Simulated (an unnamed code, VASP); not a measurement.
## Two plane-wave programs on Li2O

Contents of INCAR:

```
SYSTEM = Li2O
ALGO = Normal ; EDIFF = 1E-6
ENCUT = 750 ; GGA_COMPAT = .FALSE.
ISIF = 2 ; ISMEAR = 0
ISYM = 0 ; LASPH = .TRUE.
LCHARG = .TRUE. ; LELF = .TRUE.
LREAL = .FALSE. ; LVHAR = .TRUE.
LWAVE = .FALSE. ; NBANDS = 13
NELM = 120 ; PREC = Accurate
SIGMA = 0.05
```

KPOINTS

```
k-points
0
G
  10 10 10
  0 0 0
```

The input POSCAR:

```
Li2O
1.0
    0.0000000000      2.2467441969      2.2467441969
    2.2467441969      0.0000000000      2.2467441969
    2.2467441969      2.2467441969      0.0000000000
Li O
2 1
Direct
    0.2083397166      0.2604150709      0.2395849291
    0.7083397166      0.7604150709      0.7395849291
    0.0361425548     -0.0090356387      0.0090356387
```

Input for the unnamed code:

```yaml
crystal:
  lattice:
    - [0.0, 2.2467441969, 2.2467441969]
    - [2.2467441969, 0.0, 2.2467441969]
    - [2.2467441969, 2.2467441969, 0.0]
  atoms:
    - { symbol: Li, position: [0.2083397166, 0.2604150709, 0.2395849291] }
    - { symbol: Li, position: [0.7083397166, 0.7604150709, 0.7395849291] }
    - { symbol: O, position: [0.0361425548, -0.0090356387, 0.0090356387] }
  symmetry: { detect: false }
kpoints:
  mp_grid: { grid: [10, 10, 10] }
hamiltonian:
  xc: lda
  pseudopotentials: { kind: paw }
scf:
  occupations: { method: gaussian, width: 0.05 }
output:
  forces: true
  eigenvalues: true
  stress: true
```

Alike in both runs: task single point; functional LDA; k mesh 10 × 10 × 10; occupations gaussian, width 0.05 eV; no spin polarisation.

|  | VASP | unnamed code |
| --- | --- | --- |
| version | VASP 6.6.1 | unnamed code |
| potentials or method | VASP PAW LDA potentials, release 64 (Li_sv, O) | scalar-relativistic, plane waves, PAW |
| plane-wave cutoff (eV) | 750 | 420 |
| valence electrons in the cell | 12 | 12 |

VASP gave:

* gap on the k mesh at the Fermi level (eV): 4.78
* pressure (GPa): 4.1
* traceless stress, the component that is largest in VASP (GPa): 3.77
* rms of the force components (eV/Å): 0.755

Question: What did the unnamed code give for the same quantities?

Answer: gap on the k mesh at the Fermi level (eV): 4.79; pressure (GPa): 4.4; traceless stress, the component that is largest in VASP (GPa): 3.71; rms of the force components (eV/Å): 0.746.

LDA's correlation is that of Perdew and Zunger in VASP and of Perdew and Wang (1992) in the unnamed code. Atom by atom the forces differ by 0.010 eV/Å (rms over components).

How long it took:

- unnamed code: 18 s of wall time on 1 thread of an Arm Neoverse N1, started by `dft run input.yaml --threads 1 --pin off --max-ram 2048MiB --backend cpu --events-out ev --progress --plain --runs-dir out`.

Each time is that of a single run on a shared host, so it is rough. A run may also have computed things that aren't shown. The unnamed code was a development build.
